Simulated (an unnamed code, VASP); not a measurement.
# Ni2Ge in VASP and in the unnamed code

Contents of INCAR:

```
PREC = Accurate
ENCUT = 520
EDIFF = 1E-6
ISMEAR = 0
SIGMA = 0.1
LREAL = F
LASPH = T
NELM = 100
ALGO = Fast
ISIF = 2
LWAVE = F
LCHARG = T
GGA = PS
LELF = T
LVHAR = T
NBANDS = 43
```

The input KPOINTS:

```
regular mesh
0
Gamma
  12 12 8
```

POSCAR

```
Ni2Ge
1.0
    3.8528039550      0.0000000000      0.0000000000
   -1.9264019775      3.3366261008      0.0000000000
    0.0000000000      0.0000000000      4.8636376462
Ni Ge
4 2
Direct
    0.6666666667      0.3333333333      0.2500000000
    0.3333333333      0.6666666667      0.7500000000
    0.0000000000      0.0000000000      0.0000000000
    0.0000000000      0.0000000000      0.5000000000
    0.6666666667      0.3333333333      0.7500000000
    0.3333333333      0.6666666667      0.2500000000
```

Input for the unnamed code:

```yaml
crystal:
  lattice:
    - [3.852803955, 0.0, 0.0]
    - [-1.9264019775, 3.3366261008, 0.0]
    - [0.0, 0.0, 4.8636376462]
  atoms:
    - { symbol: Ni, position: [0.6666666667, 0.3333333333, 0.25] }
    - { symbol: Ni, position: [0.3333333333, 0.6666666667, 0.75] }
    - { symbol: Ni, position: [0.0, 0.0, 0.0] }
    - { symbol: Ni, position: [0.0, 0.0, 0.5] }
    - { symbol: Ge, position: [0.6666666667, 0.3333333333, 0.75] }
    - { symbol: Ge, position: [0.3333333333, 0.6666666667, 0.25] }
basis:
  ecutwfc: 420
kpoints:
  mp_grid: { grid: [12, 12, 8] }
hamiltonian:
  xc: pbesol
scf:
  occupations: { method: gaussian, width: 0.1 }
output:
  forces: true
  stress: true
  eigenvalues: true
```

Change from the starting cell: equal strain along all axes, cell held, atoms relaxed: -3.0 %.

Alike in both runs: task single point; functional PBEsol; k mesh 12 × 12 × 8; occupations gaussian, width 0.1 eV; no spin polarisation.

|  | VASP | unnamed code |
| --- | --- | --- |
| version | VASP 6.6.1 | unnamed code |
| potentials or method | VASP PAW PBE potentials, release 64 (Ni, Ge_d) | scalar-relativistic, plane waves, PAW |
| plane-wave cutoff (eV) | 520 | 420 |
| valence electrons in the cell | 68 | 100 |

The unnamed code gave:

| Quantity | Value |
| --- | --- |
| gap on the k mesh at the Fermi level (eV) | none |
| pressure (GPa) | 23.1 |
| traceless stress, the component that is largest in VASP (GPa) | -2.33 |

Task: Which values does VASP return?

Result: gap on the k mesh at the Fermi level (eV): none; pressure (GPa): 23.3; traceless stress, the component that is largest in VASP (GPa): -2.44.

VASP's potentials were made for PBE, not for PBEsol. A gap of «none» marks a metal or a gap that the smearing closes. VASP's potentials hold 68 valence electrons a cell and the unnamed code's 100, so a difference there can come from the potentials and not from the codes.

Time and hardware:

|  | VASP | unnamed code |
| --- | --- | --- |
| wall time | not given | 19 s |
| run on | 1 core | 1 thread |
| processor | Intel Xeon Platinum 8488C (Sapphire Rapids) | Arm Neoverse V2 |
| launch command | `mpirun -np 1 vasp_std > vasp.out` | `dft run input.yaml --threads 1 --pin off --max-ram 2560MiB --backend cpu --events-out ev --progress --plain --runs-dir out` |

Each run was timed once on a shared host, so it is rough. A run may also have computed things that aren't shown. The unnamed code was a development build. These times show the scale of the cost.
